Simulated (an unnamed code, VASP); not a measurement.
Co in VASP and in the unnamed code

```
Co
1.0
     2.47200    0.00000    0.00000
    -1.23600    2.14081    0.00000
     0.00000    0.00000    4.02114
Co
2
Cartesian
  1.2360 0.7136 3.0159
  0.0000 1.4272 1.0053
```

Alike in both runs: task single point; functional PBE; k mesh 12 × 12 × 7; occupations gaussian, width 0.011 eV; collinear spin.

```csv
,VASP,unnamed code
version,VASP 6.6.1,unnamed code
potentials or method,"VASP PAW PBE potentials, release 64 (Co), cutoff 520 eV","all-electron LAPW, scalar-relativistic"
```

VASP gave:

```
gap on the k mesh at the Fermi level (eV)                     : none
pressure (GPa)                                                : 4.0
traceless stress, the component that is largest in VASP (GPa) : -2.29
net moment per atom (μB)                                      : 1.61
size of the moment on the site where the two differ most (μB) : 1.62
```

Task: Which values does the unnamed code return?

Result: gap on the k mesh at the Fermi level (eV): none; pressure (GPa): 4.6; traceless stress, the component that is largest in VASP (GPa): -2.33; net moment per atom (μB): 1.61; size of the moment on the site where the two differ most (μB): 1.66.

Site moments also hang on the region over which each program counts them. A gap of «none» marks a metal or a gap that the smearing closes. The unnamed code ran all-electron here, and VASP with PAW potentials.

Time and hardware:

|  | VASP | unnamed code |
| --- | --- | --- |
| wall time | not given | 15 s |
| run on | 1 core | 2 threads |
| processor | Intel Xeon 6975P-C (Granite Rapids) | Arm Neoverse V2 |
| launch command | `mpirun -np 1 vasp_std > vasp.out` | `dft run input.yaml --threads 2 --pin off --max-ram 6144MiB --backend cpu --events-out ev --progress --plain --runs-dir out` |

Each time is that of a single run on a host shared with other jobs, which can slow it. A run may also have computed things that aren't shown. The unnamed code was a development build. These times show the scale of the cost.
